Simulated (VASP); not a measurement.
Wanted: the native input for a VASP 6.6.1 run.

```yaml
Task: single point
Functional: PBE
Potentials_or_basis: VASP PAW PBE potentials, release 64 (Mo_sv, Te)
Cutoff: 520 eV
k_mesh: 12 × 12 × 1
Occupations: fermi-dirac, width 0.02 eV
Spin: no spin polarisation
Dipole_correction: yes
Further_INCAR_settings: ALGO = Normal; EDIFF = 1e-06; NBANDS = 20
```

The structure of Te2Mo lies in POSCAR:

```
Te2Mo
1.0
    3.4189067130      0.0000000000      0.0000000000
   -1.7094533565      2.9608600667      0.0000000000
    0.0000000000      0.0000000000     31.5341825584
Mo Te
1 2
Direct
    0.3333333333      0.6666666667      0.2854045759
    0.6666666667      0.3333333333      0.3438544772
    0.6666666667      0.3333333333      0.2269546747
```

This cell differs from its parent crystal: strain -4.0%.

These files were run (other wordings do the same):

INCAR

```
ALGO = Normal ; DIPOL = 0.5 0.5 0.285
EDIFF = 1E-6 ; ENCUT = 520
GGA = PE ; IDIPOL = 3
ISIF = 2 ; ISMEAR = -1
LASPH = T ; LCHARG = F
LDIPOL = T ; LREAL = F
LWAVE = F ; NBANDS = 20
NELM = 100 ; PREC = Accurate
SIGMA = 0.02
```

KPOINTS

```
k-points
0
Gamma
  12 12 1
```

Potentials or basis: VASP PAW PBE potentials, release 64 (Mo_sv, Te).

The run is started by

```bash
$ cat potpaw_PBE.64/Mo_sv/POTCAR potpaw_PBE.64/Te/POTCAR > POTCAR
$ mpirun -np 1 vasp_std > vasp.out
```

It gave:

- Largest force: 0.261 eV/Å
- Band gap on the k mesh: 1.19 eV, indirect (least direct gap 1.41 eV)

Caveat: the cell differs from its parent crystal (strain -4.0%); spin-orbit coupling is left out, which moves the levels of the heavy elements.

Wall time 95 s on 1 thread of Intel(R) Xeon(R) 6975P-C (Granite Rapids), with other jobs on the host, peak memory 0.52 GiB.
